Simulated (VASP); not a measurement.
Wanted: the native input for a VASP 6.6.1 run.

```
Task                   : single point
Functional             : PBEsol
Dispersion             : D3(BJ)
Potentials or basis    : VASP PAW PBE potentials, release 64 (S, W_sv)
Cutoff                 : 400 eV
k mesh                 : 12 × 12 × 1
Occupations            : gaussian, width 0.04 eV
Spin                   : no spin polarisation
Dipole correction      : yes
Further INCAR settings : ALGO = Normal; EDIFF = 1e-06; NBANDS = 20; NELMDL = -8
```

The structure of WS2 (g.b) lies in POSCAR:

```
WS2
1.0
    3.1203657833      0.0000000000      0.0000000000
   -1.5601828917      2.7023160375      0.0000000000
    0.0000000000      0.0000000000     24.4600000000
S W
2 1
Direct
    0.3333333333      0.6666666667      0.5557566685
    0.3333333333      0.6666666667      0.6843335672
    0.6666666667      0.3333333333      0.6200342741
```

The input as run:

INCAR

```
PREC = Accurate
ENCUT = 400
EDIFF = 1E-6
ISMEAR = 0
SIGMA = 0.04
LREAL = False
LASPH = True
NELM = 120
ALGO = Normal
ISIF = 2
LWAVE = False
LCHARG = False
LDIPOL = True
IDIPOL = 3
DIPOL = 0.5 0.5 0.620
GGA = PS
IVDW = 12
NBANDS = 20
GGA_COMPAT = False
NELMDL = -8
```

KPOINTS

```
regular mesh
0
Gamma
  12 12 1
```

Potentials or basis: VASP PAW PBE potentials, release 64 (S, W_sv).

Run with:

```console
$ cat potpaw_PBE.64/S/POTCAR potpaw_PBE.64/W_sv/POTCAR > POTCAR
$ mpirun -np 1 vasp_std > vasp.out
```

Results of the run:

```
Largest force              : 0.052 eV/Å
Band gap on the k mesh     : 1.99 eV, indirect (least direct gap 2.05 eV)
Dispersion energy per atom : -0.253 eV
```

Caveat: the PAW data sets were made with another functional, which shifts forces and pressure a little; spin-orbit coupling is left out, which moves the levels of the heavy elements.

Wall time 52 s on 1 thread of Intel(R) Xeon(R) Platinum 8488C (Sapphire Rapids), with other jobs on the host, peak memory 0.25 GiB.
